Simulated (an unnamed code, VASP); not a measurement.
**One calculation of TaO3, two programs**

File INCAR:

```
SYSTEM = TaO3
  PREC = Accurate
  ENCUT = 520
  EDIFF = 1E-6
  ISMEAR = 0
  SIGMA = 0.1
  LREAL = .FALSE.
  LASPH = .TRUE.
  NELM = 200
  ALGO = Normal
  ISIF = 2
  LWAVE = .FALSE.
  LCHARG = .TRUE.
  ISPIN = 2
  MAGMOM = 0 0 0 2
  LORBIT = 11
  LMAXMIX = 4
  LDIPOL = .TRUE.
  IDIPOL = 3
  DIPOL = 0.5 0.5 0.295
  GGA = PE
  IVDW = 12
  LELF = .TRUE.
  LVHAR = .TRUE.
  LVACPOTAV = .TRUE.
  NBANDS = 26
  GGA_COMPAT = .FALSE.
  NELMDL = -8
```

Contents of KPOINTS:

```
regular mesh
0
G
  9 9 1
  0 0 0
```

File POSCAR:

```
TaO3
1.0
    3.0283507987      0.0000000000      0.0000000000
   -1.5141753994      2.6226287233      0.0000000000
    0.0000000000      0.0000000000     19.2525760668
Ta O
1 3
Direct
    0.0000000000      0.0000000000      0.2662650450
    0.3333333333      0.6666666667      0.3247656856
    0.6666666667      0.3333333333      0.2077644044
    1.2222222222     -0.2222222222      0.3824203079
```

Input for the unnamed code:

```yaml
crystal:
  lattice:
    - [3.0283507987, 0.0, 0.0]
    - [-1.5141753994, 2.6226287233, 0.0]
    - [0.0, 0.0, 19.2525760668]
  atoms:
    - { symbol: Ta, position: [0.0, 0.0, 0.266265045] }
    - { symbol: O, position: [0.3333333333, 0.6666666667, 0.3247656856] }
    - { symbol: O, position: [0.6666666667, 0.3333333333, 0.2077644044] }
    - { symbol: O, position: [1.2222222222, -0.2222222222, 0.3824203079], spin: 2.0 }
basis:
  ecutwfc: 420
kpoints:
  mp_grid: { grid: [9, 9, 1] }
hamiltonian:
  xc: pbe
  pseudopotentials: { kind: paw, paw: { folder: soft_1 } }
  dispersion: d3bj
scf:
  occupations: { method: gaussian, width: 0.1 }
output:
  forces: true
  eigenvalues: true
  populations: true
magnetization:
  spin_polarized: true
efield:
  axis: 3
  dipole_correction: true
  ramp_width: 0.04
```

Alike in both runs: task single point; functional PBE; dispersion D3(BJ); k mesh 9 × 9 × 1; occupations gaussian, width 0.1 eV; collinear spin.

|  | VASP | unnamed code |
| --- | --- | --- |
| version | VASP 6.6.1 | unnamed code |
| potentials or method | VASP PAW PBE potentials, release 64 (Ta_pv, O) | scalar-relativistic, plane waves, PAW |
| plane-wave cutoff (eV) | 520 | 420 |
| valence electrons in the cell | 29 | 31 |

|  | VASP | unnamed code | unnamed code less VASP |
| --- | --- | --- | --- |
| gap on the k mesh at the Fermi level (eV) | none | none | - |
| rms of the force components (eV/Å) | 2.837 | 2.567 | -0.2697 |
| net moment per atom (μB) | 0.00 | 0.00 | 0.000 |
| work function, face that differs most (eV) | 5.22 | 5.17 | -0.046 |

Atom by atom the forces differ by 0.282 eV/Å (rms over components). A gap of «none» marks a metal or a gap that the smearing closes. VASP's potentials hold 29 valence electrons a cell and the unnamed code's 31, so a difference there can come from the potentials and not from the codes. The unnamed code's warnings: seeded moment not kept.

Neither program's run includes spin-orbit coupling. Noted on VASP's run: the standard files for N, O and F lose accuracy on very short bonds.

Run times:

- unnamed code: 33 s of wall time on 1 thread of an Arm Neoverse V1, started by `dft run input.yaml --threads 1 --pin off --max-ram 3072MiB --backend cpu --events-out ev --progress --plain --runs-dir out`.

Each time is that of a single run on a host shared with other jobs, which can slow it. A time includes anything else that the run computed. The unnamed code was a development build.
